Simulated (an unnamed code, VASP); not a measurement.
**One calculation of Na, two programs**

```
Na
1.0
     3.66914    0.00000    0.00000
    -1.83457    3.17757    0.00000
     0.00000    0.00000    5.89817
Na
2
Direct
  0.26890 0.66667 0.25000
  0.73110 0.33333 0.75000
```

Change from the starting cell: mode 4 frozen in at -0.233 Å, equal normal strain along x and y +0.0133.

Alike in both runs: task single point; functional LDA; k mesh 15 × 15 × 8; occupations gaussian, width 0.15 eV; no spin polarisation.

```csv
,VASP,unnamed code
version,VASP 6.6.1,unnamed code
potentials or method,"VASP PAW LDA potentials, release 64 (Na_pv)","scalar-relativistic, plane waves, PAW"
plane-wave cutoff (eV),520,520
valence electrons in the cell,14,18
```

VASP gave:

* gap on the k mesh at the Fermi level (eV): none
* pressure (GPa): -0.3
* traceless stress, the component that is largest in VASP (GPa): 0.38
* rms of the force components (eV/Å): 0.039

Question: Estimate the unnamed code's values.

Answer: gap on the k mesh at the Fermi level (eV): none; pressure (GPa): -0.2; traceless stress, the component that is largest in VASP (GPa): 0.38; rms of the force components (eV/Å): 0.039.

LDA's correlation is that of Perdew and Zunger in VASP and of Perdew and Wang (1992) in the unnamed code. Atom by atom the forces differ by 0.000 eV/Å (rms over components). A gap of «none» marks a metal or a gap that the smearing closes. VASP's potentials hold 14 valence electrons a cell and the unnamed code's 18, so a difference there can come from the potentials and not from the codes.

How long it took:

|  | VASP | unnamed code |
| --- | --- | --- |
| wall time | not given | 47 s |
| run on | 1 core | 1 thread |
| processor | Intel Xeon 6975P-C (Granite Rapids) | Arm Neoverse N1 |
| launch command | `mpirun -np 1 vasp_std > vasp.out` | `dft run input.yaml --threads 1 --pin off --max-ram 2048MiB --backend cpu --events-out ev --progress --plain --runs-dir out` |

Each run was timed once on a shared host, so it is rough. A run may also have computed things that aren't shown. The unnamed code was a development build.
